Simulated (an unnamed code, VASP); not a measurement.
## Tl2Sn2H5 in VASP and in the unnamed code

```
Tl Sn H
1.0
     4.41417    0.00000    0.00000
     0.00000    4.41417    0.00000
     0.00000    0.00000    7.42154
Tl Sn H
2 2 5
Direct
  0.00000 0.00000 0.00000
  0.00000 0.00000 0.50000
  0.50000 0.50000 0.21899
  0.50000 0.50000 0.78101
  0.50000 0.00000 0.24602
  0.50000 0.00000 0.75398
  0.50000 0.50000 0.50000
  0.00000 0.50000 0.24602
  0.00000 0.50000 0.75398
```

Change from the starting cell: species swapped into the K2Bi2O5 type (P4/mmm, No. 123).

Alike in both runs: functional PBE; k mesh 4 × 4 × 2; occupations gaussian, width 0.1 eV; no spin polarisation.

The unnamed code relaxed the structure, and its values are those at the end. VASP's run is a single point on that final structure, the one shown.

|  | VASP | unnamed code |
| --- | --- | --- |
| version | VASP 6.6.1 | unnamed code |
| potentials or method | VASP PAW PBE potentials, release 64 (Tl_d, Sn_d, H) | scalar-relativistic, plane waves, PAW |
| plane-wave cutoff (eV) | 520 | 420 |
| valence electrons in the cell | 59 | 59 |

The unnamed code gave:

- gap on the k mesh at the Fermi level (eV): none
- pressure (GPa): 0.1

**Question.** What did VASP give for the same quantities?

**Answer.** gap on the k mesh at the Fermi level (eV): none; pressure (GPa): 0.0.

A gap of «none» marks a metal or a gap that the smearing closes. With one functional, cell and mesh, what is left measures potentials, basis and numerics.

The k mesh is coarse, so the values compare programs but aren't converged. Spin-orbit coupling is off throughout.

Cost of the runs:

- unnamed code: 39 s of wall time on 1 thread of an Arm Neoverse V1, started by `dft run input.yaml --threads 1 --pin off --max-ram 2560MiB --backend cpu --events-out ev --progress --plain --runs-dir out`.

Each run was timed once on a host shared with other jobs, which can slow it. The unnamed code's time covers its whole relaxation, of 8 steps. The unnamed code was a development build. These times show the scale of the cost.
